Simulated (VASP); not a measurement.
# PaB (Fm-3m) in VASP: notebook

Runs on PaB. Level: PBEsol. Tasks: single point.

Program: VASP 6.6.1. These are calculated values, not measurements. Logs are shortened: lines on timing, memory, paths and dates and some standing lists are left out, and cuts for length are marked.

### 1 The cell of the first run

It takes space group Fm-3m (No. 225, cubic). Conventional cell: a = 5.407 Å, b = 5.407 Å, c = 5.407 Å, α = 90.00°, β = 90.00°, γ = 90.00°. Pa (site symmetry m-3m) has 6 B at 2.70 Å within 3.6 Å. B (site symmetry m-3m) has 6 Pa at 2.70 Å within 3.6 Å.

### 2 Single point, PBEsol, collinear spin

The input, INCAR:

```
  ALGO = Fast
  EDIFF = 1E-6
  ENCUT = 520
  GGA = PS
  ISIF = 2
  ISMEAR = 0
  ISPIN = 2
  LASPH = T
  LCHARG = T
  LELF = T
  LMAXMIX = 6
  LORBIT = 11
  LREAL = F
  LVHAR = T
  LWAVE = F
  MAGMOM = 2 0
  NBANDS = 19
  NELM = 150
  PREC = Accurate
  SIGMA = 0.05
```

The input, KPOINTS:

```
k-points
0
Gamma
  6 6 6
```

The input, POSCAR:

```
PaB
1.0
    0.0000000000      2.7033702769      2.7033702769
    2.7033702769      0.0000000000      2.7033702769
    2.7033702769      2.7033702769      0.0000000000
Pa B
1 1
Direct
    0.5000000000      0.5000000000      0.5000000000
    0.0000000000      0.0000000000      0.0000000000
```

Potentials or basis: VASP PAW PBE potentials, release 64 (Pa, B).

The run is started by

```sh
$ cat potpaw_PBE.64/Pa/POTCAR potpaw_PBE.64/B/POTCAR > POTCAR
$ mpirun -np 1 vasp_std > vasp.out
```

OUTCAR:

```text
EDIFF = 1E-6
   ENCUT = 520
   GGA = PS
   ISIF = 2
   ISMEAR = 0
   ISPIN = 2
   LASPH = T
   LORBIT = 11
   LREAL = F
   NELM = 150
   PREC = Accurate

 ion  position               nearest neighbor table
   1  0.500  0.500  0.500-   2 2.70   2 2.70   2 2.70   2 2.70   2 2.70   2 2.70
   2  0.000  0.000  0.000-   1 2.70   1 2.70   1 2.70   1 2.70   1 2.70   1 2.70

  LATTYP: Found a face centered cubic cell.
 ALAT       =     5.4067405538

  Lattice vectors:

 A1 = (   0.0000000000,   2.7033702769,   2.7033702769)
 A2 = (   2.7033702769,   0.0000000000,   2.7033702769)
 A3 = (   2.7033702769,   2.7033702769,   0.0000000000)

Analysis of symmetry for initial positions (statically):
=====================================================================
 Subroutine PRICEL returns:
 Original cell was already a primitive cell.

 Routine SETGRP: Setting up the symmetry group for a
 face centered cubic supercell.

 Subroutine GETGRP returns: Found 48 space group operations
 (whereof 48 operations were pure point group operations)
 out of a pool of 48 trial point group operations.

The static configuration has the point symmetry O_h .

Analysis of symmetry for dynamics (positions and initial velocities):
=====================================================================
 Subroutine PRICEL returns:
 Original cell was already a primitive cell.

 Routine SETGRP: Setting up the symmetry group for a
 face centered cubic supercell.

 Subroutine GETGRP returns: Found 48 space group operations
 (whereof 48 operations were pure point group operations)
 out of a pool of 48 trial point group operations.

The dynamic configuration has the point symmetry O_h .

Analysis of structural, dynamic, and magnetic symmetry:
=====================================================================
 Subroutine PRICEL returns:
 Original cell was already a primitive cell.

 Routine SETGRP: Setting up the symmetry group for a
 face centered cubic supercell.

 Subroutine GETGRP returns: Found 48 space group operations
 (whereof 48 operations were pure point group operations)
 out of a pool of 48 trial point group operations.

The overall configuration has the point symmetry O_h .

 Subroutine INISYM returns: Found 48 space group operations
 (whereof 48 operations are pure point group operations),
 and found     1 'primitive' translations

----------------------------------------------------------------------------------------

                                     Primitive cell

  volume of cell :      39.5136

  direct lattice vectors                    reciprocal lattice vectors
     0.000000000  2.703370277  2.703370277    -0.184954316  0.184954316  0.184954316
     2.703370277  0.000000000  2.703370277     0.184954316 -0.184954316  0.184954316
     2.703370277  2.703370277  0.000000000     0.184954316  0.184954316 -0.184954316

  length of vectors
     3.823142910  3.823142910  3.823142910     0.320350272  0.320350272  0.320350272

  position of ions in fractional coordinates (direct lattice)
     0.500000000  0.500000000  0.500000000
     0.000000000  0.000000000  0.000000000

  ion indices of the primitive-cell ions
   primitive index   ion index
                 1           1
                 2           2

----------------------------------------------------------------------------------------

 KPOINTS: k-points

Automatic generation of k-mesh.
 Grid dimensions read from file:
 generate k-points for:    6    6    6

 Generating k-lattice:

  Cartesian coordinates                     Fractional coordinates (reciprocal lattice)
    -0.030825719  0.030825719  0.030825719     0.166666667  0.000000000  0.000000000
     0.030825719 -0.030825719  0.030825719     0.000000000  0.166666667  0.000000000
     0.030825719  0.030825719 -0.030825719     0.000000000  0.000000000  0.166666667

  Length of vectors
     0.053391712  0.053391712  0.053391712

  Shift w.r.t. Gamma in fractional coordinates (k-lattice)
     0.000000000  0.000000000  0.000000000

 Subroutine IBZKPT returns following result:
 ===========================================

 Found     16 irreducible k-points:

 Following reciprocal coordinates:
            Coordinates               Weight
  0.000000  0.000000  0.000000      1.000000
  0.166667  0.000000  0.000000      8.000000
  0.333333  0.000000  0.000000      8.000000
  0.500000  0.000000  0.000000      4.000000
  0.166667  0.166667  0.000000      6.000000
  0.333333  0.166667  0.000000     24.000000
[... 8 lines left out ...]
 -0.333333  0.333333  0.166667     24.000000
 -0.333333  0.500000  0.166667     12.000000
   k-points           NKPTS =     16   k-points in BZ     NKDIM =     16   number of bands    NBANDS=     19
   number of dos      NEDOS =    301   number of ions     NIONS =      2
   total plane-waves  NPLWV =  21952
   dimension x,y,z NGX =    28 NGY =   28 NGZ =   28
   dimension x,y,z NGXF=    56 NGYF=   56 NGZF=   56
   ions per type =               1   1
   NGX,Y,Z   is equivalent  to a cutoff of  12.18, 12.18, 12.18 a.u.
   NGXF,Y,Z  is equivalent  to a cutoff of  24.35, 24.35, 24.35 a.u.
 SYSTEM =  unknown system
   PREC   = accura    normal or accurate (medium, high low for compatibility)
   ISTART =      0    job   : 0-new  1-cont  2-samecut
   ICHARG =      2    charge: 1-file 2-atom 10-const
   ISPIN  =      2    spin polarized calculation?
   LNONCOLLINEAR =      F non collinear calculations
   LSORBIT =      F    spin-orbit coupling
   LASPH  =      T    aspherical Exc in radial PAW
   ENCUT  =  520.0 eV  38.22 Ry    6.18 a.u.   7.11  7.11  7.11*2*pi/ulx,y,z
   NELM   =    150;   NELMIN=  2; NELMDL= -5     # of ELM steps
   EDIFF  = 0.1E-05   stopping-criterion for ELM
   LREAL  =      F    real-space projection
   EDIFFG = 0.1E-04   stopping-criterion for IOM
   NSW    =      0    number of steps for IOM
   IBRION =     -1    ionic relax: 0-MD 1-quasi-New 2-CG
   NFREE  =      0    steps in history (QN), initial steepest desc. (CG)
   ISIF   =      2    stress and relaxation
   ISYM   =      2    0-nonsym 1-usesym 2-fastsym
   POTIM  = 0.5000    time-step for ionic-motion
   TEBEG  =    0.0;   TEEND  =   0.0 temperature during run
   PSTRESS=    0.0 pullay stress
   NELECT =      16.0000    total number of electrons
   NUPDOWN=      -1.0000    fix difference up-down
   EMIN   =  10.00;   EMAX   =-10.00  energy-range for DOS
   EFERMI =   0.00;   METHOD = LEGACY
   ISMEAR =     0;   SIGMA  =   0.05  broadening in eV -4-tet -1-fermi 0-gaus
   EFERMI_NEDOS =   21; number of points for ismear=-14 and -15
   IALGO  =     68    algorithm
   IMIX   =      4    mixing-type and parameters
     AMIX     =   0.40;   BMIX     =  1.00
     AMIX_MAG =   1.60;   BMIX_MAG =  1.00
  volume/ion in A,a.u.               =      19.76       133.33
  Fermi-wavevector in a.u.,A,eV,Ry     =   1.211154  2.288749 19.958298  1.466894
  Thomas-Fermi vector in A             =   2.346678
   LORBIT       =     11    0 simple, 1 ext, 2 COOP (PROOUT), +10 PAW based schemes
   GGA     = PS    functional components
   LHFCALC =     F    Hartree Fock is set to
   AEXX    =    0.0000 exact exchange contribution
   IVDW    =     0    specifies the selected vdW correction
   LEPSILON=     F    determine dielectric tensor
   LRPA    =     F    only Hartree local field effects (RPA)
 spin polarized calculation
 RMM-DIIS sequential band-by-band and
 Gauss-broadening in eV      SIGMA  =   0.05
  energy-cutoff  :      520.00
  volume of cell :       39.51
 maximum number of plane-waves:      1090
   NGX = 15   NGY = 15   NGZ = 15

 number of electron      16.0000000 magnetization      -0.0155565

 number of electron      16.0000000 magnetization       0.0001809

 Free energy of the ion-electron system (eV)
  ---------------------------------------------------
  ext. energy  EPLUGINS =         0.00000000
  ---------------------------------------------------
  free energy    TOTEN  =       -16.99723012 eV

  energy without entropy =      -16.99246785  energy(sigma->0) =      -16.99484899

 E-fermi :   8.1549     XC(G=0): -11.2370

 val. band max:        8.1333008111   @ k =  -0.3333   0.3333   0.0000
 cond. band min:       8.1710080300   @ k =   0.3333   0.1667   0.0000
 fundamental gap:      0.0377072189
 Fermi energy:         8.1548650788

 spin component 1

 k-point     1 :       0.0000    0.0000    0.0000
  band No.  band energies     occupation
      1     -33.7468      1.00000
      2      -9.4865      1.00000
      3      -9.4865      1.00000
      4      -9.4865      1.00000
      5       0.7724      1.00000
      6       7.7633      1.00000
[... 11 lines left out ...]
     18      13.3390      0.00000
     19      13.3410      0.00000
[... 309 lines left out ...]
 k-point    16 :      -0.3333    0.5000    0.1667
  band No.  band energies     occupation
      1     -33.6523      1.00000
      2     -10.4175      1.00000
      3     -10.0907      1.00000
      4      -9.9407      1.00000
      5       2.5375      1.00000
      6       7.0444      1.00000
[... 11 lines left out ...]
     18      15.2255      0.00000
     19      15.3691      0.00000
 Fermi energy:         8.1548650788

 spin component 2

 k-point     1 :       0.0000    0.0000    0.0000
  band No.  band energies     occupation
      1     -33.7466      1.00000
      2      -9.4865      1.00000
      3      -9.4865      1.00000
      4      -9.4865      1.00000
      5       0.7725      1.00000
      6       7.7633      1.00000
[... 11 lines left out ...]
     18      13.3391      0.00000
     19      13.3401      0.00000
[... 309 lines left out ...]
 k-point    16 :      -0.3333    0.5000    0.1667
  band No.  band energies     occupation
      1     -33.6522      1.00000
      2     -10.4175      1.00000
      3     -10.0907      1.00000
      4      -9.9407      1.00000
      5       2.5375      1.00000
      6       7.0445      1.00000
[... 11 lines left out ...]
     18      15.2238      0.00000
     19      15.3694      0.00000

------------------------ aborting loop because EDIFF is reached ----------------------------------------

  FORCE on cell =-STRESS in cart. coord.  units (eV):
  Direction    XX          YY          ZZ          XY          YZ          ZX
  --------------------------------------------------------------------------------------
  -------------------------------------------------------------------------------------
  Total       -3.5653786     -3.5653786     -3.5653786      0.0000000     -0.0000000      0.0000000
  in kB     -144.5671549   -144.5671549   -144.5671549      0.0000000     -0.0000000      0.0000000
  external PRESSURE =    -144.5671549 kB  Pullay stress =       0.0000000 kB

 VOLUME and BASIS-vectors are now :
 -----------------------------------------------------------------------------
  energy-cutoff  :      520.00
  volume of cell :       39.51
      direct lattice vectors                 reciprocal lattice vectors
     0.000000000  2.703370277  2.703370277    -0.184954316  0.184954316  0.184954316
     2.703370277  0.000000000  2.703370277     0.184954316 -0.184954316  0.184954316
     2.703370277  2.703370277  0.000000000     0.184954316  0.184954316 -0.184954316

 POSITION                                       TOTAL-FORCE (eV/Angst)
 -----------------------------------------------------------------------------------
      2.70337      2.70337      2.70337        -0.000000     -0.000000      0.000000
      0.00000      0.00000      0.00000         0.000000      0.000000     -0.000000
 -----------------------------------------------------------------------------------
    total drift:                                0.000000      0.000000      0.000000

  FREE ENERGIE OF THE ION-ELECTRON SYSTEM (eV)
  ---------------------------------------------------
  free  energy   TOTEN  =       -16.9972301165 eV

  energy  without entropy=      -16.9924678536  energy(sigma->0) =      -16.99484899

 total charge

# of ion       s       p       d       f       tot
--------------------------------------------------
    1        2.187   5.941   1.366   1.007  10.502
    2        0.737   0.972   0.000   0.000   1.709
--------------------------------------------------
tot          2.924   6.914   1.366   1.007  12.211

 magnetization (x)

# of ion       s       p       d       f       tot
--------------------------------------------------
    1        0.000   0.000   0.000   0.000   0.000
    2       -0.000  -0.000   0.000   0.000  -0.000
--------------------------------------------------
tot          0.000  -0.000   0.000   0.000   0.000
```

Run time: 81 s. Hardware: 1 thread of Intel Xeon Platinum 8259CL at 2.50GHz (Skylake/Cascade Lake), shared host; peak memory 0.19 GiB.

Results:

| Property | Result |
| --- | --- |
| Free energy | -16.9972 eV |
| Pressure | -14.5 GPa |
| Band gap on the k mesh | zero (filled and empty bands overlap) |
| Net moment | 0.00 μB per cell |
| Valence electrons inside the program's atomic spheres | Pa 10.50; B 1.71 |

Levels at points of the mesh, in eV from the Fermi level:
Spin up:
| k point | band 6 | band 7 | band 8 | band 9 | band 10 | band 11 |
| --- | --- | --- | --- | --- | --- | --- |
| (0.00, 0.00, 0.00) | -0.39 | -0.39 | -0.39 | 0.38 | 1.53 | 1.53 |
| (0.50, 0.00, 0.00) | -3.59 | -1.36 | -1.36 | 0.75 | 0.85 | 0.85 |
| (0.50, 0.50, 0.00) | -1.19 | 0.02 | 0.02 | 0.87 | 0.98 | 1.29 |
Spin down:
| k point | band 6 | band 7 | band 8 | band 9 | band 10 | band 11 |
| --- | --- | --- | --- | --- | --- | --- |
| (0.00, 0.00, 0.00) | -0.39 | -0.39 | -0.39 | 0.38 | 1.53 | 1.53 |
| (0.50, 0.00, 0.00) | -3.59 | -1.36 | -1.36 | 0.75 | 0.85 | 0.85 |
| (0.50, 0.50, 0.00) | -1.19 | 0.02 | 0.02 | 0.87 | 0.98 | 1.29 |

Caveat: the cell stands under tension; the PAW data sets were made with another functional, which shifts forces and pressure a little; spin-orbit coupling is left out, which moves the levels of the heavy elements.

### 3 Single point, PBEsol, collinear spin

This run uses another cell than the first one, of 17.24 Å³/atom.

The input, INCAR:

```
PREC = Accurate ; ENCUT = 520
EDIFF = 1E-6 ; ISMEAR = 0
SIGMA = 0.05 ; LREAL = F
LASPH = T ; NELM = 150
ALGO = Fast ; ISIF = 2
LWAVE = F ; LCHARG = T
ISPIN = 2 ; MAGMOM = 0.05 0
LORBIT = 11 ; LMAXMIX = 6
GGA = PS ; LELF = T
LVHAR = T ; NBANDS = 19
```

The input, KPOINTS:

```
Automatic mesh
0
Gamma
  10 10 10
```

The input, POSCAR:

```
PaB
1.0
    0.0000000000      2.5832390003      2.5832390003
    2.5832390003      0.0000000000      2.5832390003
    2.5832390003      2.5832390003      0.0000000000
Pa B
1 1
Direct
    0.5000000000      0.5000000000      0.5000000000
    0.0000000000      0.0000000000      0.0000000000
```

Potentials or basis: VASP PAW PBE potentials, release 64 (Pa, B).

The run is started by

```sh
$ cat potpaw_PBE.64/Pa/POTCAR potpaw_PBE.64/B/POTCAR > POTCAR
$ mpirun -np 1 vasp_std > vasp.out
```

Wall time 2.9 min (1 thread of Intel Xeon Platinum 8259CL at 2.50GHz (Skylake/Cascade Lake), shared host); peak memory 0.22 GiB.

Results (log left out):

- Free energy: -17.2140 eV
- Pressure: 1.3 GPa
- Band gap on the k mesh: zero (filled and empty bands overlap)
- Net moment: 0.00 μB per cell
- Valence electrons inside the program's atomic spheres: Pa 10.81; B 1.82

Levels at points of the mesh, in eV from the Fermi level:
Spin up:
```
           k point  band 6  band 7  band 8  band 9  band 10  band 11
(0.00, 0.00, 0.00)   -0.60   -0.60   -0.60    0.35     1.42     1.42
(0.50, 0.00, 0.00)   -3.32   -1.83   -1.83    0.96     1.01     1.01
(0.50, 0.50, 0.00)   -1.74    0.05    0.05    1.19     1.29     1.61
```
Spin down:
```csv
k point,band 6,band 7,band 8,band 9,band 10,band 11
"(0.00, 0.00, 0.00)",-0.60,-0.60,-0.60,0.35,1.42,1.42
"(0.50, 0.00, 0.00)",-3.32,-1.83,-1.83,0.96,1.01,1.01
"(0.50, 0.50, 0.00)",-1.74,0.05,0.05,1.19,1.29,1.61
```

Caveat: the PAW data sets were made with another functional, which shifts forces and pressure a little; spin-orbit coupling is left out, which moves the levels of the heavy elements.

(Continued in part 2 of 2.)

The gap in the log of VASP goes by the Fermi energy; the results here count the filled bands.